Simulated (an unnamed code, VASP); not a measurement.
One calculation of ZnO, two programs

```
Zn O
1.0
     3.24931    0.00000    0.00000
    -1.62465    2.81398    0.00000
     0.00000    0.00000    5.20571
Zn O
2 2
Direct
  0.66667 0.33333 0.00000
  0.33333 0.66667 0.50000
  0.33333 0.66667 0.87901
  0.66667 0.33333 0.37901
```

Alike in both runs: task single point; functional PBE; k mesh 9 × 9 × 5; occupations gaussian, width 0.1 eV; no spin polarisation.

|  | VASP | unnamed code |
| --- | --- | --- |
| version | VASP 6.6.1 | unnamed code |
| potentials or method | VASP PAW PBE potentials, release 64 (Zn, O_h) | unnamed-code PAW |
| plane-wave cutoff (eV) | 1340 | 420 |
| valence electrons in the cell | 36 | 36 |

VASP gave:

| Item | Value |
| --- | --- |
| gap on the k mesh at the Fermi level (eV) | 0.79 |
| least direct gap on the mesh (eV) | 0.79 |
| pressure (GPa) | 5.8 |
| traceless stress, the component that is largest in VASP (GPa) | 1.16 |
| rms of the force components (eV/Å) | 0.042 |

What did the unnamed code give for the same quantities?

gap on the k mesh at the Fermi level (eV): 0.80; least direct gap on the mesh (eV): 0.80; pressure (GPa): 4.9; traceless stress, the component that is largest in VASP (GPa): 1.14; rms of the force components (eV/Å): 0.040.

Atom by atom the forces differ by 0.002 eV/Å (rms over components).

Noted on the unnamed code's run: odd divisions of the mesh miss points on the zone boundary, where band edges often lie, so the gap on the mesh can be too wide.

Time and hardware:

|  | VASP | unnamed code |
| --- | --- | --- |
| wall time | not given | 5 s |
| run on | 1 core | 2 threads |
| processor | Intel Xeon 6975P-C (Granite Rapids) | Intel Xeon at 2.5 GHz (Skylake/Cascade Lake) |
| launch command | `mpirun -np 1 vasp_std > vasp.out` | `dft run input.yaml --threads 2 --pin off --max-ram 5632MiB --backend cpu --events-out ev --progress --plain --runs-dir out` |

Each run was timed once on a host shared with other jobs, which can slow it. A run may also have computed things that aren't shown. The unnamed code was a development build. These times show the scale of the cost.
